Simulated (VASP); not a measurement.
# Ga3F2 (P-3m1) in VASP: a series of runs

Runs on Ga3F2. Level: PBE. Tasks: single point, relaxation of cell and atoms.

All numbers are computed with VASP 6.6.1; they aren't measurements. Logs are shortened: lines on timing, memory, paths and dates and some standing lists are left out, and cuts for length are marked.

### 1 The cell of the first run

The structure is trigonal, space group P-3m1 (No. 164). Conventional cell: a = 3.772 Å, b = 3.772 Å, c = 5.868 Å, α = 90.00°, β = 90.00°, γ = 120.00°. Ga (site symmetry -3m) has 6 F at 2.61 Å and 6 Ga at 3.01 Å within 3.4 Å. Within 3.1 Å of Ga (site symmetry 3m) lie 4 F at 2.27 to 2.35 Å and 6 Ga at 2.76 to 3.01 Å. F (site symmetry 3m) has 7 Ga at 2.27 to 2.61 Å within 3.0 Å.

### 2 Single point, PBE

INCAR reads:

```
PREC = Accurate
ENCUT = 520
EDIFF = 1E-6
ISMEAR = 0
SIGMA = 0.1
LREAL = F
LASPH = T
NELM = 100
ALGO = Normal
ISIF = 2
LWAVE = F
LCHARG = F
GGA = PE
NBANDS = 34
```

KPOINTS reads:

```
regular mesh
0
Gamma
  6 6 4
```

POSCAR reads:

```
Ga3F2
1.0
    3.7718549798      0.0000000000      0.0000000000
   -1.8859274899      3.2665222319      0.0000000000
    0.0000000000      0.0000000000      5.8683936615
Ga F
3 2
Direct
    0.0000000000      0.0000000000      0.0000000000
    0.3333333333      0.6666666667      0.6450000000
    0.6666666667      0.3333333333      0.3550000000
    0.3333333333      0.6666666667      0.2450000000
    0.6666666667      0.3333333333      0.7550000000
```

Potentials or basis: VASP PAW PBE potentials, release 64 (Ga_d, F).

Run with:

```console
$ cat potpaw_PBE.64/Ga_d/POTCAR potpaw_PBE.64/F/POTCAR > POTCAR
$ mpirun -np 1 vasp_std > vasp.out
```

OUTCAR:

```text
PREC = Accurate
   ENCUT = 520
   EDIFF = 1E-6
   ISMEAR = 0
   LREAL = F
   LASPH = T
   NELM = 100
   ISIF = 2
   GGA = PE

 ion  position               nearest neighbor table
   1  0.000  0.000  0.000-
   2  0.333  0.667  0.645-   5 2.27   5 2.27   5 2.27   4 2.35   3 2.76   3 2.76   3 2.76
   3  0.667  0.333  0.355-   4 2.27   4 2.27   4 2.27   5 2.35   2 2.76   2 2.76   2 2.76
   4  0.333  0.667  0.245-   3 2.27   3 2.27   3 2.27   2 2.35
   5  0.667  0.333  0.755-   2 2.27   2 2.27   2 2.27   3 2.35

  LATTYP: Found a hexagonal cell.
 ALAT       =     3.7718549798
 C/A-ratio  =     1.5558375635

  Lattice vectors:

 A1 = (   3.7718549798,   0.0000000000,   0.0000000000)
 A2 = (  -1.8859274899,   3.2665222319,   0.0000000000)
 A3 = (   0.0000000000,   0.0000000000,   5.8683936615)

Analysis of symmetry for initial positions (statically):
=====================================================================
 Subroutine PRICEL returns:
 Original cell was already a primitive cell.

 Routine SETGRP: Setting up the symmetry group for a
 hexagonal supercell.

 Subroutine GETGRP returns: Found 12 space group operations
 (whereof 12 operations were pure point group operations)
 out of a pool of 24 trial point group operations.

The static configuration has the point symmetry D_3d.

Analysis of symmetry for dynamics (positions and initial velocities):
=====================================================================
 Subroutine PRICEL returns:
 Original cell was already a primitive cell.

 Routine SETGRP: Setting up the symmetry group for a
 hexagonal supercell.

 Subroutine GETGRP returns: Found 12 space group operations
 (whereof 12 operations were pure point group operations)
 out of a pool of 24 trial point group operations.

The dynamic configuration has the point symmetry D_3d.

 Subroutine INISYM returns: Found 12 space group operations
 (whereof 12 operations are pure point group operations),
 and found     1 'primitive' translations

----------------------------------------------------------------------------------------

                                     Primitive cell

  volume of cell :      72.3036

  direct lattice vectors                    reciprocal lattice vectors
     3.771854980  0.000000000  0.000000000     0.265121540  0.153067992  0.000000000
    -1.885927490  3.266522232  0.000000000     0.000000000  0.306135985  0.000000000
     0.000000000  0.000000000  5.868393661     0.000000000  0.000000000  0.170404383

  length of vectors
     3.771854980  3.771854980  5.868393661     0.306135985  0.306135985  0.170404383

  position of ions in fractional coordinates (direct lattice)
     0.000000000  0.000000000  0.000000000
     0.333333333  0.666666667  0.645000000
     0.666666667  0.333333333  0.355000000
     0.333333333  0.666666667  0.245000000
     0.666666667  0.333333333  0.755000000

  ion indices of the primitive-cell ions
   primitive index   ion index
                 1           1
                 2           2
                 3           3
                 4           4
                 5           5

----------------------------------------------------------------------------------------

 KPOINTS: regular mesh

Automatic generation of k-mesh.
 Grid dimensions read from file:
 generate k-points for:    6    6    4

 Generating k-lattice:

  Cartesian coordinates                     Fractional coordinates (reciprocal lattice)
     0.044186923  0.025511332  0.000000000     0.166666667  0.000000000  0.000000000
     0.000000000  0.051022664  0.000000000     0.000000000  0.166666667  0.000000000
     0.000000000  0.000000000  0.042601096     0.000000000  0.000000000  0.250000000

  Length of vectors
     0.051022664  0.051022664  0.042601096

  Shift w.r.t. Gamma in fractional coordinates (k-lattice)
     0.000000000  0.000000000  0.000000000

 Subroutine IBZKPT returns following result:
 ===========================================

 Found     24 irreducible k-points:

 Following reciprocal coordinates:
            Coordinates               Weight
  0.000000  0.000000  0.000000      1.000000
  0.166667  0.000000  0.000000      6.000000
  0.333333  0.000000  0.000000      6.000000
  0.500000  0.000000  0.000000      3.000000
  0.166667  0.166667  0.000000      6.000000
  0.333333  0.166667  0.000000     12.000000
[... 16 lines left out ...]
  0.333333  0.166667  0.500000     12.000000
  0.333333  0.333333  0.500000      2.000000
   k-points           NKPTS =     24   k-points in BZ     NKDIM =     24   number of bands    NBANDS=     34
   number of dos      NEDOS =    301   number of ions     NIONS =      5
   total plane-waves  NPLWV =  37632
   dimension x,y,z NGX =    28 NGY =   28 NGZ =   48
   dimension x,y,z NGXF=    56 NGYF=   56 NGZF=   96
   ions per type =               3   2
   NGX,Y,Z   is equivalent  to a cutoff of  12.34, 12.34, 13.60 a.u.
   NGXF,Y,Z  is equivalent  to a cutoff of  24.68, 24.68, 27.20 a.u.
 SYSTEM =  unknown system
   PREC   = accura    normal or accurate (medium, high low for compatibility)
   ISTART =      0    job   : 0-new  1-cont  2-samecut
   ICHARG =      2    charge: 1-file 2-atom 10-const
   ISPIN  =      1    spin polarized calculation?
   LNONCOLLINEAR =      F non collinear calculations
   LSORBIT =      F    spin-orbit coupling
   LASPH  =      T    aspherical Exc in radial PAW
   ENCUT  =  520.0 eV  38.22 Ry    6.18 a.u.   7.01  7.01 10.91*2*pi/ulx,y,z
   NELM   =    100;   NELMIN=  2; NELMDL= -5     # of ELM steps
   EDIFF  = 0.1E-05   stopping-criterion for ELM
   LREAL  =      F    real-space projection
   EDIFFG = 0.1E-04   stopping-criterion for IOM
   NSW    =      0    number of steps for IOM
   IBRION =     -1    ionic relax: 0-MD 1-quasi-New 2-CG
   NFREE  =      0    steps in history (QN), initial steepest desc. (CG)
   ISIF   =      2    stress and relaxation
   ISYM   =      2    0-nonsym 1-usesym 2-fastsym
   POTIM  = 0.5000    time-step for ionic-motion
   TEBEG  =    0.0;   TEEND  =   0.0 temperature during run
   PSTRESS=    0.0 pullay stress
   NELECT =      53.0000    total number of electrons
   NUPDOWN=      -1.0000    fix difference up-down
   EMIN   =  10.00;   EMAX   =-10.00  energy-range for DOS
   EFERMI =   0.00;   METHOD = LEGACY
   ISMEAR =     0;   SIGMA  =   0.10  broadening in eV -4-tet -1-fermi 0-gaus
   EFERMI_NEDOS =   21; number of points for ismear=-14 and -15
   IALGO  =     38    algorithm
   IMIX   =      4    mixing-type and parameters
     AMIX     =   0.40;   BMIX     =  1.00
     AMIX_MAG =   1.60;   BMIX_MAG =  1.00
  volume/ion in A,a.u.               =      14.46        97.59
  Fermi-wavevector in a.u.,A,eV,Ry     =   1.476092  2.789410 29.645032  2.178848
  Thomas-Fermi vector in A             =   2.590661
   LORBIT       =      0    0 simple, 1 ext, 2 COOP (PROOUT), +10 PAW based schemes
   GGA     = PE    functional components
   LHFCALC =     F    Hartree Fock is set to
   AEXX    =    0.0000 exact exchange contribution
   IVDW    =     0    specifies the selected vdW correction
   LEPSILON=     F    determine dielectric tensor
   LRPA    =     F    only Hartree local field effects (RPA)
 non-spin polarized calculation
 Gauss-broadening in eV      SIGMA  =   0.10
  energy-cutoff  :      520.00
  volume of cell :       72.30
 maximum number of plane-waves:      1965
   NGX = 13   NGY = 13   NGZ = 21

 number of electron      52.9999987 magnetization

 Free energy of the ion-electron system (eV)
  ---------------------------------------------------
  ext. energy  EPLUGINS =         0.00000000
  ---------------------------------------------------
  free energy    TOTEN  =       -15.31690350 eV

  energy without entropy =      -15.30513511  energy(sigma->0) =      -15.31101931

 E-fermi :   5.6647     XC(G=0): -10.9352

 val. band max:        5.6620740005   @ k =   0.3333   0.1667   0.0000
 cond. band min:       5.6886844263   @ k =   0.3333   0.1667   0.2500
 fundamental gap:      0.0266104258
 Fermi energy:         5.6646830521

 k-point     1 :       0.0000    0.0000    0.0000
  band No.  band energies     occupation
      1     -19.4379      2.00000
      2     -19.2992      2.00000
      3      -9.7981      2.00000
      4      -9.7981      2.00000
      5      -9.6770      2.00000
      6      -9.6770      2.00000
[... 26 lines left out ...]
     33      12.9340      0.00000
     34      12.9986      0.00000

 k-point     2 :       0.1667    0.0000    0.0000
  band No.  band energies     occupation
      1     -19.4108      2.00000
      2     -19.2906      2.00000
      3      -9.7860      2.00000
      4      -9.7730      2.00000
      5      -9.6940      2.00000
      6      -9.6799      2.00000
[... 26 lines left out ...]
     33      12.4730      0.00000
     34      12.8258      0.00000

 k-point     3 :       0.3333    0.0000    0.0000
  band No.  band energies     occupation
      1     -19.3523      2.00000
      2     -19.2786      2.00000
      3      -9.7523      2.00000
      4      -9.7080      2.00000
      5      -9.7057      2.00000
      6      -9.6707      2.00000
[... 26 lines left out ...]
     33      12.4445      0.00000
     34      12.8230      0.00000
[... 704 lines left out ...]
 k-point    23 :       0.3333    0.1667    0.5000
  band No.  band energies     occupation
      1     -19.3007      2.00000
      2     -19.2928      2.00000
      3      -9.7582      2.00000
      4      -9.7149      2.00000
      5      -9.6697      2.00000
      6      -9.6604      2.00000
[... 26 lines left out ...]
     33      11.9892      0.00000
     34      13.5904      0.00000

 k-point    24 :       0.3333    0.3333    0.5000
  band No.  band energies     occupation
      1     -19.2879      2.00000
      2     -19.2879      2.00000
      3      -9.7135      2.00000
      4      -9.6999      2.00000
      5      -9.6999      2.00000
      6      -9.6528      2.00000
[... 26 lines left out ...]
     33      12.0055      0.00000
     34      12.0560      0.00000

------------------------ aborting loop because EDIFF is reached ----------------------------------------

  FORCE on cell =-STRESS in cart. coord.  units (eV):
  Direction    XX          YY          ZZ          XY          YZ          ZX
  --------------------------------------------------------------------------------------
  -------------------------------------------------------------------------------------
  Total       10.0181490     10.0181490      9.6230475     -0.0000000     -0.0000000     -0.0000000
  in kB      221.9924600    221.9924600    213.2373936     -0.0000000     -0.0000000     -0.0000000
  external PRESSURE =     219.0741046 kB  Pullay stress =       0.0000000 kB

 VOLUME and BASIS-vectors are now :
 -----------------------------------------------------------------------------
  energy-cutoff  :      520.00
  volume of cell :       72.30
      direct lattice vectors                 reciprocal lattice vectors
     3.771854980  0.000000000  0.000000000     0.265121540  0.153067992  0.000000000
    -1.885927490  3.266522232  0.000000000     0.000000000  0.306135985  0.000000000
     0.000000000  0.000000000  5.868393661     0.000000000  0.000000000  0.170404383

 POSITION                                       TOTAL-FORCE (eV/Angst)
 -----------------------------------------------------------------------------------
      0.00000      0.00000      0.00000         0.000000      0.000000      0.000000
     -0.00000      2.17768      3.78511        -0.000000      0.000000      0.446080
      1.88593      1.08884      2.08328        -0.000000     -0.000000     -0.446080
     -0.00000      2.17768      1.43776         0.000000     -0.000000     -1.495995
      1.88593      1.08884      4.43064        -0.000000      0.000000      1.495995
 -----------------------------------------------------------------------------------
    total drift:                                0.000000      0.000000      0.000000

  FREE ENERGIE OF THE ION-ELECTRON SYSTEM (eV)
  ---------------------------------------------------
  free  energy   TOTEN  =       -15.3169035010 eV

  energy  without entropy=      -15.3051351114  energy(sigma->0) =      -15.31101931
```

Run time: 39 s. Hardware: 1 thread of Intel Xeon Platinum 8488C (Sapphire Rapids), shared host; peak memory 0.2 GiB.

Results:

```yaml
Free_energy: -15.3169 eV
Pressure: 21.9 GPa
Largest_force: 1.496 eV/Å
Band_gap_on_the_k_mesh: zero (an odd number of electrons rules out a gap without spin polarisation)
```

Forces on the atoms (eV/Å):
```
Ga   0.000  0.000  0.000
Ga   0.000  0.000  0.446
Ga   0.000  0.000 -0.446
F    0.000  0.000 -1.496
F    0.000  0.000  1.496
```

Levels at points of the mesh, in eV from the Fermi level:
```tsv
k point	band 24	band 25	band 26	band 27	band 28	band 29
(0.00, 0.00, 0.00)	-6.23	-4.06	-1.87	3.28	3.28	4.02
(0.50, 0.00, 0.00)	-3.55	-3.49	-1.66	-0.09	0.86	1.30
(0.00, 0.00, 0.50)	-5.32	-4.94	0.23	0.57	2.79	2.79
(0.50, 0.00, 0.50)	-4.39	-2.14	-2.04	-1.54	1.70	2.46
```

Caveat: the cell stands under pressure; forces of over 1 eV/Å act on the atoms, so gaps and moduli don't describe the material at rest.

### 3 Single point, PBE

This run uses another cell than the first one, of 15.53 Å³/atom.

INCAR reads:

```
SYSTEM = Ga3F2
PREC = Accurate
ENCUT = 520
EDIFF = 1E-7
ISMEAR = 0
SIGMA = 0.1
LREAL = .False.
LASPH = .True.
NELM = 60
ALGO = Normal
ISIF = 2
LWAVE = .False.
LCHARG = .False.
GGA = PE
NBANDS = 34
```

KPOINTS reads:

```
Automatic mesh
0
Gamma
  6 6 4
  0 0 0
```

POSCAR reads:

```
Ga3F2
1.0
    3.0134523181      0.0000000000      0.0000000000
   -1.5067261591      2.6097262606      0.0000000000
    0.0000000000      0.0000000000      9.8740400066
Ga F
3 2
Direct
    0.0000000000      0.0000000000      0.0000000000
    0.3333333333      0.6666666667      0.6261438797
    0.6666666667      0.3333333333      0.3738561203
    0.3333333333      0.6666666667      0.1989433458
    0.6666666667      0.3333333333      0.8010566542
```

Potentials or basis: VASP PAW PBE potentials, release 64 (Ga_d, F).

Run with:

```console
$ cat potpaw_PBE.64/Ga_d/POTCAR potpaw_PBE.64/F/POTCAR > POTCAR
$ mpirun -np 1 vasp_std > vasp.out
```

Wall time 45 s (1 thread of Intel Xeon Platinum 8488C (Sapphire Rapids), shared host); peak memory 0.22 GiB.

Results (log left out):

```yaml
Free_energy: -17.8151 eV
Pressure: 0.1 GPa
Largest_force: 0.009 eV/Å
Band_gap_on_the_k_mesh: zero (an odd number of electrons rules out a gap without spin polarisation)
```

Forces on the atoms (eV/Å):
```
Ga   0.000  0.000  0.000
Ga   0.000  0.000 -0.009
Ga   0.000  0.000  0.009
F    0.000  0.000 -0.009
F    0.000  0.000  0.009
```

Stress tensor (GPa, compression positive):
```
0.02 0.00 0.00
0.00 0.02 0.00
0.00 0.00 0.28
```

Levels at points of the mesh, in eV from the Fermi level:
| k point | band 24 | band 25 | band 26 | band 27 | band 28 | band 29 |
| --- | --- | --- | --- | --- | --- | --- |
| (0.00, 0.00, 0.00) | -4.07 | -4.04 | -3.86 | 1.25 | 2.30 | 7.17 |
| (0.50, 0.00, 0.00) | -3.57 | -3.14 | -2.20 | -1.06 | 0.17 | 0.51 |
| (0.00, 0.00, 0.50) | -4.07 | -4.07 | -2.41 | -0.03 | 3.91 | 5.62 |
| (0.50, 0.00, 0.50) | -3.87 | -3.04 | -1.95 | -1.00 | 0.15 | 0.27 |

Caveat: the k points lie up to 0.40 Å⁻¹ apart, too coarse for converged energies and pressures of a metal.

(Part 1 of 2 ends here.)

The gap in the log of VASP goes by the Fermi energy; the results here count the filled bands.